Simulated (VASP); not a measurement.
# P (P-1) in VASP: a series of runs, part 2 of 2

VASP 6.6.1.

## Step 3: Electric field gradients, LDA

The input, INCAR:

```
SYSTEM = P
  ALGO = Normal
  EDIFF = 1E-8
  ENCUT = 520
  ISIF = 2
  ISMEAR = -1
  KPAR = 4
  LASPH = .True.
  LCHARG = .False.
  LEFG = .True.
  LREAL = Auto
  LWAVE = .False.
  NBANDS = 78
  NELM = 60
  PREC = Accurate
  SIGMA = 0.02
```

The input, KPOINTS:

```
k-points
0
Gamma
  6 3 3
  0 0 0
```

The input, POSCAR:

```
P
1.0
    5.5030000000      0.0000000000      0.0000000000
   -1.9932656975     10.7000881363      0.0000000000
   -1.8812344655     -1.2657911740     10.7880993283
P
24
Direct
    0.0774761259     -0.0090737680      0.6756906104
    0.9225238741      1.0090737680      0.3243093896
    0.5856285322      0.1790053798      0.5408925356
    0.4143714678      0.8209946202      0.4591074644
    0.1715021722      0.0509599551      0.1894743556
    0.8284978278      0.9490400449      0.8105256444
    0.7783468051      0.3781121725      0.5598945919
    0.2216531949      0.6218878275      0.4401054081
    0.6904627814      0.3030615231      0.0243441370
    0.3095372186      0.6969384769      0.9756558630
    0.2386502186      0.0141060565      0.8756496802
    0.7613497814      0.9858939435      0.1243503198
    0.5021260568      0.3179437826      0.6777530195
    0.4978739432      0.6820562174      0.3222469805
    0.3732573893      0.3228578536      0.4778758668
    0.6267426107      0.6771421464      0.5221241332
    0.0785203562      0.3666805819      0.1300725718
    0.9214796438      0.6333194181      0.8699274282
    0.0078157450      0.1456955893      0.7997368851
    0.9921842550      0.8543044107      0.2002631149
    0.8028238829      0.4899902891      0.1347130873
    0.1971761171      0.5100097109      0.8652869127
    0.7633602687      0.3178331151      0.2288179901
    0.2366397313      0.6821668849      0.7711820099
```

Potentials or basis: VASP PAW LDA potentials, release 64 (P).

Run with:

```sh
cat potpaw_LDA.64/P/POTCAR > POTCAR
mpirun -np 4 vasp_std > vasp.out
```

OUTCAR:

```text
SYSTEM = P
   EDIFF = 1E-8
   ENCUT = 520
   ISIF = 2
   ISMEAR = -1
   LASPH = .True.
   LREAL = Auto
   NELM = 60
   PREC = Accurate

 ion  position               nearest neighbor table
   1  0.077  0.991  0.676-  11 2.21   6 2.21  19 2.21
   2  0.923  0.009  0.324-  12 2.21   5 2.21  20 2.21
   3  0.586  0.179  0.541-  15 2.21   7 2.21  13 2.21
   4  0.414  0.821  0.459-  16 2.21   8 2.21  14 2.21
   5  0.172  0.051  0.189-   2 2.21  20 2.21  12 2.21
   6  0.828  0.949  0.811-   1 2.21  19 2.21  11 2.21
[... 16 lines left out ...]
  23  0.763  0.318  0.229-   9 2.21  17 2.21  21 2.21
  24  0.237  0.682  0.771-  10 2.21  18 2.21  22 2.21

  LATTYP: Found a triclinic cell.
 ALAT       =     5.5030000000
 B/A-ratio  =     2.3741015524
 C/A-ratio  =     2.0032361743
 COS(alpha) =     0.0038754785
 COS(beta)  =     0.1706519518
 COS(gamma) =     0.5737810045

  Lattice vectors:

 A1 = (   5.5030000000,   0.0000000000,   0.0000000000)
 A2 = (   7.4962656975, -10.7000881363,   0.0000000000)
 A3 = (   1.8812344655,   1.2657911740, -10.7880993283)

Analysis of symmetry for initial positions (statically):
=====================================================================
 Subroutine PRICEL returns:
[... 2076 lines left out ...]
  free  energy   TOTEN  =      -138.3786875123 eV

  energy  without entropy=     -138.3786875123  energy(sigma->0) =     -138.37868751

 Electric field gradients (V/A^2)
---------------------------------------------------------------------
 ion       V_xx      V_yy      V_zz      V_xy      V_xz      V_yz
---------------------------------------------------------------------
   1      -0.003    -0.441     0.444    -0.605    -1.069     0.938
   2      -0.003    -0.441     0.444    -0.605    -1.069     0.938
   3      -0.144     0.464    -0.321    -0.126    -0.969     1.615
   4      -0.144     0.464    -0.321    -0.126    -0.969     1.615
   5       1.055     0.534    -1.588     0.367    -0.906    -0.130
   6       1.055     0.534    -1.588     0.367    -0.906    -0.130
[... 16 lines left out ...]
  23      -0.776     0.196     0.580     1.453    -1.079    -0.069
  24      -0.776     0.196     0.580     1.453    -1.079    -0.069
---------------------------------------------------------------------

 Electric field gradients after diagonalization (V/A^2)
 (convention: |V_zz| > |V_xx| > |V_yy|)
----------------------------------------------------------------------
 ion       V_xx      V_yy      V_zz     asymmetry (V_yy - V_xx)/ V_zz
----------------------------------------------------------------------
   1      -1.047    -0.804     1.851       0.131
   2      -1.047    -0.804     1.851       0.131
   3      -1.882    -0.096     1.978       0.903
   4      -1.882    -0.096     1.978       0.903
   5       1.493     0.376    -1.869       0.598
   6       1.493     0.376    -1.869       0.598
[... 16 lines left out ...]
  23       1.734     0.363    -2.097       0.654
  24       1.734     0.363    -2.097       0.654
----------------------------------------------------------------------

           NMR quadrupolar parameters

 Cq : quadrupolar parameter    Cq=e*Q*V_zz/h
 eta: asymmetry parameters     (V_yy - V_xx)/ V_zz
 Q  : nuclear electric quadrupole moment in mb (millibarn)
----------------------------------------------------------------------
 ion       Cq(MHz)       eta       Q (mb)
----------------------------------------------------------------------
   1       0.004       0.131       1.000
   2       0.004       0.131       1.000
   3       0.005       0.903       1.000
   4       0.005       0.903       1.000
   5      -0.005       0.598       1.000
   6      -0.005       0.598       1.000
[... 16 lines left out ...]
  23      -0.005       0.654       1.000
  24      -0.005       0.654       1.000
----------------------------------------------------------------------
```

Wall time 5.1 min (4 MPI ranks of AMD EPYC 9R45 (Zen 5), shared host); peak memory 1 GiB.

Results:

```
Free energy                             : -138.3787 eV
Pressure                                : -2.3 GPa
Largest force                           : 0.369 eV/Å
Band gap on the k mesh                  : 2.81 eV (least direct gap 2.85 eV)
Largest electric field gradient by atom : P +1.9, +2.0, -1.9, -2.2, -1.7, -3.2, +1.2, +1.7, -2.5, +1.8, -2.1 (each value once) V/Å²
```

Forces on the atoms (eV/Å):
```
P   -0.132  0.070  0.332
P    0.132 -0.070 -0.332
P   -0.107  0.338  0.101
P    0.107 -0.338 -0.101
P   -0.268 -0.210  0.031
P    0.268  0.210 -0.031
P   -0.267 -0.209  0.001
P    0.267  0.209 -0.001
P    0.127  0.134  0.296
P   -0.127 -0.134 -0.296
P   -0.236  0.033 -0.213
P    0.236 -0.033  0.213
P    0.142 -0.035 -0.319
P   -0.142  0.035  0.319
P    0.229 -0.070  0.250
P   -0.229  0.070 -0.250
P   -0.345  0.015 -0.013
P    0.345 -0.015  0.013
P    0.105 -0.325 -0.063
P   -0.105  0.325  0.063
P    0.127 -0.327 -0.020
P   -0.127  0.327  0.020
P    0.127  0.155 -0.272
P   -0.127 -0.155  0.272
```

Electric field gradients, principal values (V/Å²):
```tsv
atom	least	middle	greatest (by size)
1 P	-0.804	-1.047	1.851
2 P	-0.804	-1.047	1.851
3 P	-0.096	-1.882	1.978
4 P	-0.096	-1.882	1.978
5 P	0.376	1.493	-1.869
6 P	0.376	1.493	-1.869
7 P	0.588	1.627	-2.215
8 P	0.588	1.627	-2.215
9 P	0.613	1.101	-1.714
10 P	0.613	1.101	-1.714
11 P	0.398	1.495	-1.893
12 P	0.398	1.495	-1.893
13 P	0.636	2.599	-3.235
14 P	0.636	2.599	-3.235
15 P	-0.086	-1.082	1.168
16 P	-0.086	-1.082	1.168
17 P	-0.517	-1.229	1.746
18 P	-0.517	-1.229	1.746
19 P	0.042	2.482	-2.524
20 P	0.042	2.482	-2.524
21 P	-0.113	-1.716	1.828
22 P	-0.113	-1.716	1.828
23 P	0.363	1.734	-2.097
24 P	0.363	1.734	-2.097
```

Caveat: without QUAD_EFG the Cq values of the log hold for a quadrupole moment of 1 mb, not for the nuclei. A k mesh can miss the band edges.
